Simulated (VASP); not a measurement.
A run of VASP 6.6.1 is set up as follows.

Contents of INCAR:

```
SYSTEM = Cd3SnO
PREC = Accurate
ENCUT = 600
EDIFF = 1E-6
ISMEAR = 0
SIGMA = 0.15
LREAL = .False.
LASPH = .True.
NELM = 120
ALGO = Normal
ISIF = 2
LWAVE = .False.
LCHARG = .False.
GGA = PE
NBANDS = 36
GGA_COMPAT = .False.
```

The input KPOINTS:

```
Automatic mesh
0
Gamma
  3 3 2
  0 0 0
```

File POSCAR:

```
Cd3SnO
1.0
    5.6464791033      0.0000000035      0.0000000000
   -2.8232395547      4.8899943437      0.0000000000
    0.0000000000      0.0000000000      4.5962734698
Cd Sn O
3 1 1
Direct
    0.5901131542      0.0000000000      0.0000000000
    0.0000000000      0.5901131542      0.0000000000
    0.4098868458      0.4098868458      0.0000000000
    0.0000000000      0.0000000000      0.5000000000
    0.0000000000      0.0000000000      0.0000000000
```

Potentials or basis: VASP PAW PBE potentials, release 64 (Cd, Sn_d, O).

Launch:

```sh
$ cat potpaw_PBE.64/Cd/POTCAR potpaw_PBE.64/Sn_d/POTCAR potpaw_PBE.64/O/POTCAR > POTCAR
$ mpirun -np 1 vasp_std > vasp.out
```

Predict the pressure.

0.2 GPa.

Estimate the largest force.

0.039 eV/Å.

Stress tensor (GPa, compression positive):
```
 0.40  0.00  0.00
 0.00  0.40  0.00
 0.00  0.00 -0.20
```

Caveat: the k points lie up to 0.68 Å⁻¹ apart, too coarse for converged energies and pressures of a metal.

The PBE single point behind this (5 atoms in its input) took 2.1 min on one MPI rank of Intel Xeon 8481C. The host was shared with other jobs, which can slow a run.
